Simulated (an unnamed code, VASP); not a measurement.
**Two plane-wave programs on GaSb3**

```
Ga Sb
1.0
     0.00000    3.62150    3.71964
     3.62150    0.00000    3.71964
     3.62150    3.62150    0.00000
Ga Sb
1 3
Direct
  0.00000 0.00000 0.00000
  0.25000 0.25000 0.25000
  0.75000 0.75000 0.75000
  0.50000 0.50000 0.50000
```

Alike in both runs: task single point; functional LDA; k mesh 10 × 10 × 10; occupations gaussian, width 0.15 eV; no spin polarisation.

|  | VASP | unnamed code |
| --- | --- | --- |
| version | VASP 6.6.1 | unnamed code |
| potentials or method | VASP PAW LDA potentials, release 64 (Ga_d, Sb), cutoff 520 eV | scalar-relativistic, plane waves, PAW |
| valence electrons in the cell | 28 | 58 |

The unnamed code gave:

- gap on the k mesh at the Fermi level (eV): none
- pressure (GPa): -1.6
- traceless stress, the component that is largest in VASP (GPa): -0.74

Q: What did VASP give for the same quantities?

A: gap on the k mesh at the Fermi level (eV): none; pressure (GPa): -1.5; traceless stress, the component that is largest in VASP (GPa): -0.75.

LDA's correlation is that of Perdew and Zunger in VASP and of Perdew and Wang (1992) in the unnamed code. A gap of «none» marks a metal or a gap that the smearing closes. VASP's potentials hold 28 valence electrons a cell and the unnamed code's 58, so a difference there can come from the potentials and not from the codes.

Spin-orbit coupling is off throughout.

Cost of the runs:

- unnamed code: 18 s of wall time on 2 threads of an Arm Neoverse N1, started by `dft run input.yaml --threads 2 --pin off --max-ram 4096MiB --backend cpu --events-out ev --progress --plain --runs-dir out`.

Each time is that of a single run on a shared host, so it is rough. A run may also have computed things that aren't shown. The unnamed code was a development build. These times show the scale of the cost.
